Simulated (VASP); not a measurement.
Bi: single point with PBE

Bi:

```
Bi
1.0
     4.53500    2.61828    7.87600
    -2.26750    1.30914    3.93800
     0.00000   -2.61828    3.93800
Bi
4
Direct
  0.11207 0.22407 0.25924
  0.62027 0.21123 0.24831
  0.39238 0.78791 0.73802
  0.87529 0.77678 0.75443
```

```yaml
Program: VASP 6.6.1
Task: single point
Functional: PBE
Potentials_or_basis: VASP PAW PBE potentials, release 64 (Bi_d)
Cutoff: 400 eV
k_mesh: 3 × 5 × 5
Occupations: fermi-dirac, width 0.08 eV
Spin: no spin polarisation
```

```yaml
Pressure: 2.5 GPa
Largest_force: 1.103 eV/Å
Band_gap_on_the_k_mesh: zero (bands 30 and 31 overlap by 0.26 eV)
```

Forces on the atoms (eV/Å):
```
Bi   0.089  0.264  0.010
Bi  -0.260  0.611  0.608
Bi  -0.187 -0.908 -0.598
Bi   0.358  0.033 -0.019
```

Stress tensor (GPa, compression positive):
```
 1.14  0.34 -1.01
 0.34  3.95  2.03
-1.01  2.03  2.29
```

Levels at points of the mesh, in eV from the Fermi level:
| k point | band 28 | band 29 | band 30 | band 31 | band 32 | band 33 |
| --- | --- | --- | --- | --- | --- | --- |
| (0.00, 0.00, 0.00) | -1.24 | -1.08 | -0.45 | -0.24 | 0.45 | 1.10 |

It took 3.2 min on 1 thread of Intel Xeon 8259CL (shared host), peak memory 0.27 GiB.

Caveat: spin-orbit coupling is left out, which moves the levels of the heavy elements; forces of over 1 eV/Å act on the atoms, so gaps and moduli don't describe the material at rest.
